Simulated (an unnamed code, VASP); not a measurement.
One calculation of Al3B2N, two programs

Contents of INCAR:

```
ALGO     = Normal         # electronic algorithm
EDIFF    = 1E-7           # SCF threshold, eV
EDIFFG   = -0.04          # ionic threshold
ENCUT    = 1330           # plane-wave cutoff, eV
GGA      = PE             # functional
GGA_COMPAT= False        
IBRION   = 2              # ionic algorithm
ISIF     = 3              # what is computed and relaxed
ISMEAR   = 0              # smearing method
LASPH    = True           # aspherical terms in the spheres
LCHARG   = False          # write CHGCAR
LREAL    = False          # projectors in reciprocal space
LWAVE    = False          # write WAVECAR
NELM     = 120            # most SCF steps
NELMIN   = 4            
NSW      = 90             # ionic steps
PREC     = Accurate       # precision mode
SIGMA    = 0.1            # smearing width, eV
```

The input KPOINTS:

```
k-points
0
Gamma
  6 6 4
```

POSCAR

```
Al3B2N
1.0
    3.8388603400      0.0000000000      0.0000000000
   -1.9194301700      3.3245505700      0.0000000000
    0.0000000000      0.0000000000      6.3103724500
Al B N
3 2 1
Direct
    0.3333333300      0.6666666700      0.0000000000
    0.6666666700      0.3333333300      0.0000000000
    0.0000000000      0.0000000000      0.0000000000
    0.0000000000      0.0000000000      0.2966334100
    0.0000000000      0.0000000000      0.7033665900
    0.0000000000      0.0000000000      0.5000000000
```

Input for the unnamed code:

```yaml
crystal:
  lattice:
    - [3.83886034, 0.0, 0.0]
    - [-1.91943017, 3.32455057, 0.0]
    - [0.0, 0.0, 6.31037245]
  atoms:
    - { symbol: Al, position: [0.33333333, 0.66666667, 0.0] }
    - { symbol: Al, position: [0.66666667, 0.33333333, 0.0] }
    - { symbol: Al, position: [0.0, 0.0, 0.0] }
    - { symbol: B, position: [0.0, 0.0, 0.29663341] }
    - { symbol: B, position: [0.0, 0.0, 0.70336659] }
    - { symbol: "N", position: [0.0, 0.0, 0.5] }
basis:
  ecutwfc: 420
kpoints:
  mp_grid: { grid: [6, 6, 4] }
hamiltonian:
  xc: pbe
scf:
  occupations: { method: gaussian, width: 0.1 }
  lower_state_search: "off"
output:
  forces: true
  stress: true
  eigenvalues: true
relax:
  adjacent_minimum: "off"
  f_tol: 0.04
  max_steps: 70
  cell: { stress_tol: 0.4 }
```

Alike in both runs: task relaxation of cell and atoms; functional PBE; k mesh 6 × 6 × 4; occupations gaussian, width 0.1 eV; no spin polarisation.

|  | VASP | unnamed code |
| --- | --- | --- |
| version | VASP 6.6.1 | unnamed code |
| potentials or method | VASP PAW PBE potentials, release 64 (Al, B_h, N_h) | scalar-relativistic, plane waves, PAW |
| plane-wave cutoff (eV) | 1330 | 420 |
| valence electrons in the cell | 20 | 20 |

|  | VASP | unnamed code | unnamed code less VASP |
| --- | --- | --- | --- |
| gap on the k mesh at the Fermi level, each at its own relaxed structure (eV) | none | none | - |
| relaxed volume (Å³/atom) | 21.88 | 21.97 | +0.084 |
| relaxed length of the cell vector where the two differ most in proportion (Å) | 4.753 | 4.760 | +0.0076 |

A gap of «none» marks a metal or a gap that the smearing closes.

Noted on VASP's run: the volume moved by over 15 %.

Time and hardware:

|  | unnamed code | VASP |
| --- | --- | --- |
| wall time | 24 s | not given |
| run on | 1 thread | 1 core |
| processor | Arm Neoverse V2 | Intel Xeon 6975P-C (Granite Rapids) |
| launch command | `dft run input.yaml --threads 1 --pin off --max-ram 2560MiB --backend cpu --events-out ev --progress --plain --runs-dir out` | `mpirun -np 1 vasp_std > vasp.out` |

Each time is that of a single run on a host shared with other jobs, which can slow it. The unnamed code's time covers its whole relaxation, of 11 steps. The unnamed code was a development build. These times show the scale of the cost.
